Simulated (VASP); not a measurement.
## ZrO: single point with r2SCAN+U

The system is ZrO.

```
Zr O
1.0
     1.82664   -2.91885    0.00000
     1.82664    2.91885    0.00000
     0.00000    0.00000    2.61994
Zr O
1 1
Direct
  0.00000 0.00000 0.00000
  0.50000 0.50000 0.00000
```

```yaml
Program: VASP 6.6.1
Task: single point
Functional: r2SCAN
Potentials_or_basis: VASP PAW PBE potentials, release 64 (Zr_sv, O)
Cutoff: 660 eV
k_mesh: 7 × 7 × 8
Occupations: methfessel-paxton, width 0.05 eV
Spin: non-collinear spin, zero start, spin-orbit coupling
Starting_moments: "[[0.0, 0.0, 0.0], [0.0, 0.0, 0.0]] μB"
Hubbard_terms: Zr d U = 1.0 eV
Dipole_correction: no
Further_INCAR_settings: ALGO = Normal; EDIFF = 1e-06; NBANDS = 30
```

```yaml
Pressure: 66.3 GPa
Net_moment: 0.00 μB per cell
Valence_electrons_inside_the_program's_atomic_spheres: Zr 10.34; O 5.24
```

Stress tensor (GPa, compression positive):
```
151.72   0.00   0.00
  0.00  -1.55   0.00
  0.00   0.00  48.75
```

Moments on the atoms (μB; x, y, z):
```
Zr  0.00 0.00 0.00
O   0.00 0.00 0.00
```

Wall time 34 min on 1 thread of Oxide Virtual Turin-like Processor, with other jobs on the host, peak memory 0.34 GiB.

Caveat: the stress differs along the axes, from -2 to 152 GPa; the PAW data sets were made with another functional, which shifts forces and pressure a little. The state reached can hang on the start; a lower one may exist.
